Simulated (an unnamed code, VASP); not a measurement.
## Two plane-wave programs on Be7S

```
CELL_PARAMETERS angstrom
4.28623 0.00000 0.00000
-2.14311 3.71198 0.00000
0.00000 0.00000 4.58944
ATOMIC_POSITIONS crystal
Be 0.21200 0.78800 0.50000
Be 0.21200 0.42399 0.50000
Be 0.57601 0.78800 0.50000
Be 0.78800 0.21200 0.50000
Be 0.78800 0.57601 0.50000
Be 0.42399 0.21200 0.50000
Be 0.00000 0.00000 0.50000
S 0.00000 0.00000 0.00000
```

Alike in both runs: task relaxation of cell and atoms; functional PBE; k mesh 4 × 4 × 4; occupations gaussian, width 0.2 eV; no spin polarisation.

|  | VASP | unnamed code |
| --- | --- | --- |
| version | VASP 6.6.1 | unnamed code |
| potentials or method | VASP PAW PBE potentials, release 64 (Be, S) | scalar-relativistic, plane waves, PAW |
| plane-wave cutoff (eV) | 600 | 420 |
| valence electrons in the cell | 20 | 20 |

```tsv
	VASP	unnamed code	unnamed code less VASP
gap on the k mesh at the Fermi level, each at its own relaxed structure (eV)	none	none	-
relaxed volume (Å³/atom)	15.28	15.23	-0.047
relaxed length of the cell vector where the two differ most in proportion (Å)	4.269	4.260	-0.0090
```

A gap of «none» marks a metal or a gap that the smearing closes.

The k mesh is coarse, so the values compare programs but aren't converged. Noted on VASP's run: the volume moved by over 15 %.

Time and hardware:

|  | VASP | unnamed code |
| --- | --- | --- |
| wall time | not given | 14 s |
| run on | 1 core | 1 thread |
| processor | Intel Xeon 8259CL | AMD EPYC 7R43 (Zen 3) |
| launch command | `mpirun -np 1 vasp_std > vasp.out` | `dft run input.yaml --threads 1 --pin off --max-ram 2560MiB --backend cpu --events-out ev --progress --plain --runs-dir out` |

Each time is that of a single run on a host shared with other jobs, which can slow it. The unnamed code's time covers its whole relaxation, of 12 steps. The unnamed code was a development build.
